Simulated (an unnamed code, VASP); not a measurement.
CdSe in VASP and in the unnamed code

File INCAR:

```
SYSTEM = CdSe
PREC     = Accurate       ! precision mode
ENCUT    = 500            ! plane-wave cutoff, eV
EDIFF    = 1E-6           ! SCF threshold, eV
ISMEAR   = 0              ! smearing method
SIGMA    = 0.01           ! smearing width, eV
LREAL    = .False.        ! projectors in reciprocal space
LASPH    = .True.         ! aspherical terms in the spheres
NELM     = 120            ! most SCF steps
ALGO     = Normal         ! electronic algorithm
ISIF     = 2              ! what is computed and relaxed
LWAVE    = .False.        ! write WAVECAR
LCHARG   = .False.        ! write CHGCAR
GGA      = CA             ! functional
NBANDS   = 26             ! bands
GGA_COMPAT= .False.
```

The input KPOINTS:

```
Automatic mesh
0
Gamma
  9 9 4
  0 0 0
```

File POSCAR:

```
CdSe
1.0
    4.2270817679      0.0000000000      0.0000000000
   -2.1135408839      3.6607601949      0.0000000000
    0.0000000000      0.0000000000      7.0452034395
Cd Se
2 2
Direct
    0.3333333333      0.6666666667      0.0024338926
    0.6666666667      0.3333333333      0.5024338926
    0.3333333333      0.6666666667      0.3735661074
    0.6666666667      0.3333333333      0.8735661074
```

Input for the unnamed code:

```yaml
crystal:
  lattice:
    - [4.2270817679, 0.0, 0.0]
    - [-2.1135408839, 3.6607601949, 0.0]
    - [0.0, 0.0, 7.0452034395]
  atoms:
    - { symbol: Cd, position: [0.3333333333, 0.6666666667, 0.0024338926] }
    - { symbol: Cd, position: [0.6666666667, 0.3333333333, 0.5024338926] }
    - { symbol: Se, position: [0.3333333333, 0.6666666667, 0.3735661074] }
    - { symbol: Se, position: [0.6666666667, 0.3333333333, 0.8735661074] }
basis:
  ecutwfc: 420
kpoints:
  mp_grid: { grid: [9, 9, 4] }
  band_path:
    path:
      - [0.0, 0.0, 0.0]
      - [0.0, 0.0, 0.0]
      - [0.3, 0.0, 0.0]
      - [0.5, 0.0, 0.3463800623]
      - [0.3333333333, 0.3333333333, 0.0]
      - [0.0, 0.0, 0.5]
      - [0.0080731315, -0.0040365657, 0.0]
      - [-0.0080731315, 0.0040365657, 0.0]
      - [0.0, 0.0, 0.0134553474]
      - [0.0, 0.0, -0.0134553474]
      - [0.0080731315, -0.0040365657, 0.0]
      - [-0.0080731315, 0.0040365657, 0.0]
      - [0.0, 0.0, 0.0134553474]
      - [0.0, 0.0, -0.0134553474]
    npoints: 1
hamiltonian:
  xc: lda
scf:
  occupations: { method: fixed }
  n_extra_bands: 6
output:
  forces: true
  stress: true
  eigenvalues: true
```

Alike in both runs: task single point; functional LDA; k mesh 9 × 9 × 4; no spin polarisation.

|  | VASP | unnamed code |
| --- | --- | --- |
| version | VASP 6.6.1 | unnamed code |
| potentials or method | VASP PAW LDA potentials, release 64 (Cd, Se) | scalar-relativistic, plane waves, PAW |
| plane-wave cutoff (eV) | 500 | 420 |
| occupations | gaussian, width 0.01 eV | fixed |
| valence electrons in the cell | 36 | 72 |

|  | VASP | unnamed code | unnamed code less VASP |
| --- | --- | --- | --- |
| gap on the k mesh at the Fermi level (eV) | 0.44 | 0.41 | -0.032 |
| least direct gap on the mesh (eV) | 0.44 | 0.41 | -0.032 |
| pressure (GPa) | 0.2 | -0.3 | -0.48 |
| traceless stress, the component that is largest in VASP (GPa) | -0.65 | -0.65 | +0.004 |

LDA's correlation is that of Perdew and Zunger in VASP and of Perdew and Wang (1992) in the unnamed code. VASP's potentials hold 36 valence electrons a cell and the unnamed code's 72, so a difference there can come from the potentials and not from the codes.

How long it took:

- unnamed code: 3 s of wall time on 4 threads of an Intel Xeon Platinum 8488C (Sapphire Rapids), started by `dft run input.yaml --threads 4 --pin off --max-ram 10240MiB --backend cpu --events-out ev --progress --plain --runs-dir out`.

Each run was timed once on a host shared with other jobs, which can slow it. A time includes anything else that the run computed. The unnamed code was a development build.
